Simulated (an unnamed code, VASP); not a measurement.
**Two plane-wave programs on InSe**

File INCAR:

```
PREC = Accurate ; ENCUT = 520
EDIFF = 1E-6 ; ISMEAR = 0
SIGMA = 0.05 ; LREAL = F
LASPH = T ; NELM = 150
ALGO = Normal ; ISIF = 2
LWAVE = F ; LCHARG = T
LNONCOLLINEAR = T ; MAGMOM = 0 0 0 0 0 0 0 0 0 0 0 0
LORBIT = 11 ; LSORBIT = T
GGA_COMPAT = F ; LORBMOM = T
GGA = PE ; LVHAR = T
NBANDS = 52 ; KPAR = 4
```

The input KPOINTS:

```
regular mesh
0
Gamma
  8 8 8
```

The input POSCAR:

```
InSe
1.0
    2.0047584411      1.1574478256      8.2772320996
   -2.0047584411      1.1574478256      8.2772320996
    0.0000000000     -2.3148956512      8.2772320996
In Se
2 2
Direct
    0.0000420121      0.0000420121      0.0000420121
    0.1121775401      0.1121775401      0.1121775401
    0.6146102670      0.6146102670      0.6146102670
    0.8308701808      0.8308701808      0.8308701808
```

Input for the unnamed code:

```yaml
crystal:
  lattice:
    - [2.0047584411, 1.1574478256, 8.2772320996]
    - [-2.0047584411, 1.1574478256, 8.2772320996]
    - [0.0, -2.3148956512, 8.2772320996]
  atoms:
    - { symbol: In, position: [4.20121e-05, 4.20121e-05, 4.20121e-05] }
    - { symbol: In, position: [0.1121775401, 0.1121775401, 0.1121775401] }
    - { symbol: Se, position: [0.614610267, 0.614610267, 0.614610267] }
    - { symbol: Se, position: [0.8308701808, 0.8308701808, 0.8308701808] }
basis:
  ecutwfc: 420
  ecutrho_ratio: 4
kpoints:
  mp_grid: { grid: [8, 8, 8] }
  band_path:
    path:
      - [[0.0, 0.0, 0.0], [-0.5, -0.5, -0.5], [-0.5, -0.17970258, -0.82029742]]
      - [[-0.17970258, 0.17970258, -0.5], [0.0, 0.0, -0.5], [0.0, 0.0, 0.0], [0.0, 0.33985129, -0.33985129]]
      - [[-0.33985129, 0.0, -0.66014871], [-0.5, 0.0, -0.5], [0.0, 0.0, 0.0]]
    npoints: 10
hamiltonian:
  xc: pbe
scf:
  occupations: { method: gaussian, width: 0.05 }
output:
  forces: true
  stress: true
  eigenvalues: true
  populations: true
  eigenstates:
    nscf_kmesh: { grid: [12, 12, 12] }
    de_dk: true
    e_range: [-2.5, 2.878090611134]
  write_density: true
  write_potential: true
  elf: true
  volumetric_format: npy
magnetization:
  noncollinear: true
  spin_orbit: true
```

Alike in both runs: task single point; functional PBE; k mesh 8 × 8 × 8; occupations gaussian, width 0.05 eV; non-collinear spin, spin-orbit coupling.

|  | VASP | unnamed code |
| --- | --- | --- |
| version | VASP 6.6.1 | unnamed code |
| potentials or method | VASP PAW PBE potentials, release 64 (In_d, Se) | plane waves, PAW |
| plane-wave cutoff (eV) | 520 | 420 |
| valence electrons in the cell | 38 | 58 |

```tsv
	VASP	unnamed code	unnamed code less VASP
pressure (GPa)	2.5	2.4	-0.07
traceless stress, the component that is largest in VASP (GPa)	-0.13	-0.13	+0.003
rms of the force components (eV/Å)	0.011	0.003	-0.0083
```

Atom by atom the forces differ by 0.009 eV/Å (rms over components). VASP's potentials hold 38 valence electrons a cell and the unnamed code's 58, so a difference there can come from the potentials and not from the codes.

Run times:

|  | unnamed code | VASP |
| --- | --- | --- |
| wall time | 61 s | not given |
| run on | 8 threads | 4 cores (one MPI rank each) |
| processor | Intel Xeon Platinum 8375C (Ice Lake) | virtual AMD Turin |
| launch command | `dft run input.yaml --threads 8 --pin off --max-ram 15360MiB --backend cpu --events-out ev --progress --plain --runs-dir out` | `mpirun -np 4 vasp_ncl > vasp.out` |

Each run was timed once on a host shared with other jobs, which can slow it. A run may also have computed things that aren't shown. The unnamed code was a development build.
